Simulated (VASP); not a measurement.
Runs of VASP 6.6.1 on ThS. The structure is that of space group P6_3/mmc (No. 194), or close to it. The cells are those of the table. 

```tsv
task	cell	k mesh	cutoff (eV)	gap on the mesh (eV)	pressure (GPa)
single point	a = 3.598, b = 3.598, c = 7.870 Å, angles 90.0, 90.0, 120.0°, 4 atoms	10 × 10 × 4	520	none	(a)
single point	a = 3.627, b = 3.627, c = 7.888 Å, angles 90.0, 90.0, 120.0°, 4 atoms	10 × 10 × 4	520	none	0.4
single point	a = 3.629, b = 3.629, c = 7.892 Å, angles 90.0, 90.0, 120.0°, 4 atoms	10 × 10 × 4	520	none	0.2
relaxation of shape and atoms at fixed volume	relaxed from a = 3.627, b = 3.627, c = 7.888 Å, angles 90.0, 90.0, 120.0°, 4 atoms	10 × 10 × 4	600	none	0.4
single point	a = 4.366, b = 4.366, c = 6.085 Å, angles 90.0, 90.0, 120.0°, 4 atoms	6 × 6 × 4	520	none	-3.6
```

Alike in all rows: level LDA; potentials or basis VASP PAW LDA potentials, release 64 (Th, S); no spin polarisation; smearing gaussian 0.05 eV.

Problem. Fill in the values left out.

Solution. (a) 2.6.

Caveats: spin-orbit coupling is left out, which moves the levels of the heavy elements; the stress differs along the axes, from -11 to 11 GPa (at least some runs).

A k mesh can miss the band edges, and the runs leave out spin-orbit coupling on Th.

A gap of «none» marks levels without a gap at the run's occupations.

Wall times with 4 atoms in the input: LDA single point (4 runs), 43 s to 2.4 min each; LDA cell relaxation, 2.5 min. They ran on one MPI rank of Intel Xeon Platinum 8259CL (Skylake/Cascade Lake). Launch command: `mpirun -np 1 vasp_std > vasp.out`. This isn't a like-for-like benchmark. The hosts were shared, so the times are rough.
